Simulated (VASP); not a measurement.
# ZnS3 (Pm) in VASP: further runs, part 2 of 2

VASP 6.6.1.

### Step 3. Relaxation of cell and atoms, PBE

This run uses another cell than the first one, of 23.66 Å³/atom.

File INCAR:

```
SYSTEM = ZnS3
  ALGO = Normal
  EDIFF = 1E-6
  EDIFFG = -0.04
  ENCUT = 600
  GGA = PE
  IBRION = 2
  ISIF = 3
  ISMEAR = 0
  LASPH = .TRUE.
  LCHARG = .FALSE.
  LREAL = .FALSE.
  LWAVE = .FALSE.
  NELM = 100
  NSW = 90
  PREC = Accurate
  SIGMA = 0.1
```

File KPOINTS:

```
k-points
0
G
  4 4 4
  0 0 0
```

File POSCAR:

```
ZnS3
1.0
    5.3425697953      0.0000000000      0.0000000000
    0.0000000000      6.9953920241      0.0000000000
   -2.6265072373      0.0000000000      5.0635327788
Zn S
2 6
Direct
    0.9066743806      0.7539932130      0.9085256543
    0.9066743806      0.2460067870      0.9085256543
    0.6209461724      0.0000000000      0.6009452228
    0.7146989608      0.5000000000      0.0429028682
    0.9896032300      0.0000000000      0.5486978893
    0.6058236321      0.5000000000      0.3435648543
    0.2521229982      0.0000000000      0.9682457512
    0.0007572728      0.5000000000      0.6777279894
```

Potentials or basis: VASP PAW PBE potentials, release 64 (Zn, S).

On the command line:

```console
> cat potpaw_PBE.64/Zn/POTCAR potpaw_PBE.64/S/POTCAR > POTCAR
> mpirun -np 1 vasp_std > vasp.out
```

OUTCAR:

```text
SYSTEM = ZnS3
   EDIFF = 1E-6
   EDIFFG = -0.04
   ENCUT = 600
   GGA = PE
   IBRION = 2
   ISIF = 3
   ISMEAR = 0
   LASPH = .TRUE.
   LREAL = .FALSE.
   NELM = 100
   NSW = 90
   PREC = Accurate

 ion  position               nearest neighbor table
   1  0.907  0.754  0.909-   4 2.35   8 2.40   3 2.43   7 2.43   5 2.86
   2  0.907  0.246  0.909-   4 2.35   8 2.40   3 2.43   7 2.43   5 2.86
   3  0.621  0.000  0.601-   5 2.12   2 2.43   1 2.43
   4  0.715  0.500  0.043-   6 2.05   2 2.35   1 2.35
   5  0.990  0.000  0.549-   3 2.12   7 2.15   1 2.86   2 2.86
   6  0.606  0.500  0.344-   4 2.05   8 2.09
   7  0.252  0.000  0.968-   5 2.15   2 2.43   1 2.43
   8  0.001  0.500  0.678-   6 2.09   2 2.40   1 2.40

  LATTYP: Found a simple monoclinic cell.
 ALAT       =     5.3425697953
 B/A-ratio  =     1.3093683924
 C/A-ratio  =     1.0676885501
 COS(beta)  =    -0.4604514150

  Lattice vectors:

 A1 = (   5.3425697953,   0.0000000000,   0.0000000000)
 A2 = (   0.0000000000,   6.9953920241,   0.0000000000)
 A3 = (  -2.6265072373,   0.0000000000,   5.0635327788)

Analysis of symmetry for initial positions (statically):
=====================================================================
 Subroutine PRICEL returns:
 Original cell was already a primitive cell.

 Routine SETGRP: Setting up the symmetry group for a
 simple monoclinic supercell.

 Subroutine GETGRP returns: Found  2 space group operations
 (whereof  2 operations were pure point group operations)
 out of a pool of  4 trial point group operations.

The static configuration has the point symmetry C_1h.

Analysis of symmetry for dynamics (positions and initial velocities):
=====================================================================
 Subroutine PRICEL returns:
 Original cell was already a primitive cell.

 Routine SETGRP: Setting up the symmetry group for a
 simple monoclinic supercell.

 Subroutine GETGRP returns: Found  2 space group operations
 (whereof  2 operations were pure point group operations)
[... 153 lines left out ...]

--------------------------------------- Ionic step        1  -------------------------------------------

 number of electron      59.9999995 magnetization

 Free energy of the ion-electron system (eV)
  ---------------------------------------------------
  ext. energy  EPLUGINS =         0.00000000
  ---------------------------------------------------
  free energy    TOTEN  =       -27.77262728 eV

  energy without entropy =      -27.77262727  energy(sigma->0) =      -27.77262727

------------------------ aborting loop because EDIFF is reached ----------------------------------------

  FORCE on cell =-STRESS in cart. coord.  units (eV):
  Direction    XX          YY          ZZ          XY          YZ          ZX
  --------------------------------------------------------------------------------------
  -------------------------------------------------------------------------------------
  Total        0.7569991      0.2994625      1.4892396      0.0000000      0.0000000     -0.3322295
  in kB        6.4089969      2.5353451     12.6083792      0.0000000      0.0000000     -2.8127612
  external PRESSURE =       7.1842404 kB  Pullay stress =       0.0000000 kB
[... 107 lines left out ...]
  FREE ENERGIE OF THE ION-ELECTRON SYSTEM (eV)
  ---------------------------------------------------
  free  energy   TOTEN  =       -27.7963379796 eV

  energy  without entropy=      -27.7963379796  energy(sigma->0) =      -27.79633798

[... ionic steps 4 to 39 ...]

--------------------------------------- Ionic step       40  -------------------------------------------

 number of electron      59.9999989 magnetization

------------------------ aborting loop because EDIFF is reached ----------------------------------------
[... 79 lines left out ...]
--------------------------------------- Ionic step       42  -------------------------------------------

 number of electron      59.9999988 magnetization

 Free energy of the ion-electron system (eV)
  ---------------------------------------------------
  ext. energy  EPLUGINS =         0.00000000
  ---------------------------------------------------
  free energy    TOTEN  =       -27.88799460 eV

  energy without entropy =      -27.88799460  energy(sigma->0) =      -27.88799460

 E-fermi :   1.8917     XC(G=0):  -7.9041

 val. band max:        1.4332898073   @ k =   0.0000   0.0000   0.5000
 cond. band min:       2.6093207143   @ k =   0.5000   0.0000   0.0000
 fundamental gap:      1.1760309069
 Fermi energy:         1.8916744394

 k-point     1 :       0.0000    0.0000    0.0000
  band No.  band energies     occupation
      1     -14.6400      2.00000
      2     -14.2557      2.00000
      3     -11.5783      2.00000
      4     -11.3280      2.00000
      5      -9.4911      2.00000
      6      -9.0628      2.00000
[... 925 lines left out ...]
     35       4.8942      0.00000
     36       5.1166      0.00000

 [... further k-points ...]
[... 5 lines left out ...]
  --------------------------------------------------------------------------------------
  -------------------------------------------------------------------------------------
  Total        0.0048968     -0.0022502      0.0321958      0.0000000      0.0000000      0.0301467
  in kB        0.0361028     -0.0165903      0.2373716      0.0000000      0.0000000      0.2222644
  external PRESSURE =       0.0856280 kB  Pullay stress =       0.0000000 kB
[... 23 lines left out ...]
  FREE ENERGIE OF THE ION-ELECTRON SYSTEM (eV)
  ---------------------------------------------------
  free  energy   TOTEN  =       -27.8879945969 eV

  energy  without entropy=      -27.8879945969  energy(sigma->0) =      -27.88799460

 reached required accuracy - stopping structural energy minimisation
```

CONTCAR:

```text
ZnS3
   1.00000000000000
     5.6471224923318832    0.0000000000000000    0.1005270338546159
     0.0000000000000000    6.9723432853219984    0.0000000000000000
    -2.6768682389242233    0.0000000000000000    5.4715308355500509
  Zn              S
     2     6
Direct
     0.8858047837910289    0.7531133676305791    0.8879719936849733
     0.8858047837910289    0.2468866323694206    0.8879719936849733
     0.6341718993987638    0.0000000000000000    0.6051799174343729
     0.7611408303077123    0.5000000000000000    0.0737023168569750
     0.9918157635668539    0.0000000000000000    0.5718302837588416
     0.6420557400904019    0.5000000000000000    0.3476640156011027
     0.2149167000272212    0.0000000000000000    0.9519345102299107
     0.9815905265269896    0.5000000000000000    0.6728808525488515

  0.00000000E+00  0.00000000E+00  0.00000000E+00
  0.00000000E+00  0.00000000E+00  0.00000000E+00
  0.00000000E+00  0.00000000E+00  0.00000000E+00
  0.00000000E+00  0.00000000E+00  0.00000000E+00
  0.00000000E+00  0.00000000E+00  0.00000000E+00
  0.00000000E+00  0.00000000E+00  0.00000000E+00
  0.00000000E+00  0.00000000E+00  0.00000000E+00
  0.00000000E+00  0.00000000E+00  0.00000000E+00
```

It took 61 min on 1 thread of Intel Xeon 6975P-C (Granite Rapids), shared host; peak memory 0.48 GiB.

Results:

| Item | Value |
| --- | --- |
| Free energy | -27.8880 eV |
| Relaxed volume | 27.16 Å³/atom |
| Relaxed cell | a = 5.648 Å, b = 6.972 Å, c = 6.091 Å, α = 90.00°, β = 115.05°, γ = 90.00° |
| Space group after relaxing (to 0.1 Å) | Pm (No. 6) |
| Energy gained by relaxing | 14.4 meV/atom |
| Ionic steps | 42 |
| Pressure after relaxing | 0.0 GPa |
| Largest force after relaxing | 0.033 eV/Å |
| Band gap on the k mesh | 1.18 eV (least direct gap 1.41 eV) |

Forces on the atoms (eV/Å):
```
Zn   0.006  0.009  0.001
Zn   0.006 -0.009  0.001
S    0.004  0.000  0.007
S    0.029  0.000 -0.012
S   -0.022  0.000  0.001
S   -0.015  0.000 -0.014
S   -0.005  0.000 -0.019
S   -0.003  0.000  0.033
```

The path:
| step | energy change (eV) | largest force (eV/Å) | pressure (GPa) | volume (Å³) |
| --- | --- | --- | --- | --- |
| 1 | 0.0000 | 0.1784 | 0.72 | 189.24 |
| 3 | -0.0237 | 0.4145 | -0.56 | 195.72 |
| 5 | -0.0451 | 0.1878 | -0.14 | 198.38 |
| 7 | -0.0557 | 0.2408 | 0.00 | 199.74 |
| 9 | -0.0549 | 0.4471 | 0.22 | 202.75 |
| 11 | -0.0729 | 0.1650 | 0.05 | 201.97 |
| 13 | -0.0783 | 0.2281 | 0.00 | 203.37 |
| 15 | -0.0903 | 0.1575 | 0.39 | 205.00 |
| 17 | -0.0912 | 0.2613 | 0.55 | 205.61 |
| 19 | -0.1019 | 0.1673 | -0.03 | 210.67 |
| 21 | -0.1063 | 0.0978 | -0.07 | 212.25 |
| 23 | -0.1065 | 0.1218 | -0.09 | 212.72 |
| 25 | -0.1092 | 0.0958 | 0.13 | 213.17 |
| 27 | -0.1108 | 0.0608 | 0.02 | 214.24 |
| 29 | -0.1120 | 0.0528 | -0.05 | 214.93 |
| 31 | -0.1121 | 0.1275 | -0.06 | 215.79 |
| 33 | -0.1133 | 0.0497 | 0.04 | 215.50 |
| 35 | -0.1141 | 0.0575 | 0.01 | 216.09 |
| 37 | -0.1140 | 0.1109 | -0.10 | 216.84 |
| 39 | -0.1147 | 0.0543 | -0.01 | 216.69 |
| 41 | -0.1149 | 0.0697 | 0.03 | 216.95 |
| 42 | -0.1154 | 0.0328 | 0.01 | 217.31 |

Final structure:
```
Zn S
1.0
     5.64712    0.00000    0.10053
     0.00000    6.97234    0.00000
    -2.67687    0.00000    5.47153
Zn S
2 6
Cartesian
  2.6253 5.2510 4.9476
  2.6253 1.7214 4.9476
  1.9613 0.0000 3.3750
  4.1010 3.4862 0.4798
  4.0702 0.0000 3.2285
  2.6951 3.4862 1.9668
  -1.3345 0.0000 5.2301
  3.7419 3.4862 3.7804
```

### Step 4. Single point, PBE

This run uses another cell than the first one, of 27.31 Å³/atom.

File INCAR:

```
SYSTEM = ZnS3
ALGO     = Normal         ! electronic algorithm
EDIFF    = 1E-6           ! SCF threshold, eV
ENCUT    = 520            ! plane-wave cutoff, eV
GGA      = PE             ! functional
ISIF     = 2              ! what is computed and relaxed
ISMEAR   = 0              ! smearing method
LASPH    = .TRUE.         ! aspherical terms in the spheres
LCHARG   = .FALSE.        ! write CHGCAR
LREAL    = .FALSE.        ! projectors in reciprocal space
LWAVE    = .FALSE.        ! write WAVECAR
NBANDS   = 40             ! bands
NELM     = 60             ! most SCF steps
PREC     = Accurate       ! precision mode
SIGMA    = 0.1            ! smearing width, eV
```

KPOINTS is that of step 3.

File POSCAR:

```
ZnS3
1.0
    5.7126526511      0.0000000000      0.0751759626
    0.0000000000      6.9850091604      0.0000000000
   -2.7371972930      0.0000000000      5.4399303832
Zn S
2 6
Direct
    0.8900010484      0.7540583077      0.8905913489
    0.8900010484      0.2459416923      0.8905913489
    0.6298404906      0.0000000000      0.6063114807
    0.7663067820      0.5000000000      0.0730102281
    0.9806933457      0.0000000000      0.5665304356
    0.6444389295      0.5000000000      0.3443174772
    0.2128273240      0.0000000000      0.9506785147
   -0.0168079412      0.5000000000      0.6771050497
```

On the command line:

```console
> cat potpaw_PBE.64/Zn/POTCAR potpaw_PBE.64/S/POTCAR > POTCAR
> mpirun -np 1 vasp_std > vasp.out
```

Wall time 6.6 min (1 thread of AMD EPYC 7R13, shared host); peak memory 0.41 GiB.

The run converged. Its results:

```
Free energy            : -27.8908 eV
Pressure               : -0.2 GPa
Largest force          : 0.153 eV/Å
Band gap on the k mesh : 1.18 eV (least direct gap 1.40 eV)
```

Forces in eV/Å, atoms in the order of the input:
```
Zn  -0.024 -0.032 -0.025
Zn  -0.024  0.032 -0.025
S    0.099  0.000  0.003
S   -0.059  0.000  0.089
S   -0.101  0.000  0.115
S    0.119  0.000  0.009
S    0.029  0.000 -0.082
S   -0.039  0.000 -0.084
```

Stress tensor (GPa, compression positive):
```
-0.24  0.00  0.03
 0.00 -0.08  0.00
 0.03  0.00 -0.34
```

Levels at points of the mesh, in eV from the valence-band top:
```tsv
k point	band 28	band 29	band 30	band 31	band 32	band 33
(0.00, 0.00, 0.00)	-1.24	-1.17	-0.50	1.76	2.41	2.81
(0.50, 0.00, 0.00)	-1.37	-1.26	-0.42	1.18	1.89	2.14
(0.00, 0.50, 0.00)	-1.33	-1.02	-0.65	2.05	2.38	3.05
(0.50, 0.50, 0.00)	-1.46	-1.19	-0.64	1.35	1.89	2.21
(0.00, 0.00, 0.50)	-1.46	-0.78	0.00	1.40	1.98	2.26
(0.50, 0.00, 0.50)	-1.12	-1.09	-0.04	1.55	2.22	2.58
(0.00, 0.50, 0.50)	-1.56	-0.76	-0.48	1.70	2.12	2.81
(0.50, 0.50, 0.50)	-1.18	-0.89	-0.47	1.64	2.36	2.65
```

### Step 5. Summary

| task | cell | k mesh | cutoff (eV) | smearing | gap on the mesh (eV) | pressure (GPa) | largest force (eV/Å) |
| --- | --- | --- | --- | --- | --- | --- | --- |
| single point | a = 5.731, b = 6.978, c = 6.140 Å, angles 90.0, 114.9, 90.0°, 8 atoms, atomic positions A | 6 × 4 × 6 | 520 | gaussian 0.02 eV | 1.22 | -0.2 | 0.14 |
| relaxation of cell and atoms | relaxed from a = 5.343, b = 6.995, c = 5.704 Å, angles 90.0, 117.4, 90.0°, 8 atoms, atomic positions B | 4 × 4 × 4 | 600 | gaussian 0.1 eV | 1.18 | 0.0 | 0.03 |
| single point | a = 5.713, b = 6.985, c = 6.090 Å, angles 90.0, 116.0, 90.0°, 8 atoms, atomic positions C | 4 × 4 × 4 | 520 | gaussian 0.1 eV | 1.18 | -0.2 | 0.15 |

Alike in all rows: level PBE; potentials or basis VASP PAW PBE potentials, release 64 (Zn, S); no spin polarisation.

Total energies depend on the potentials used, so only differences within one code and one set of settings carry meaning.
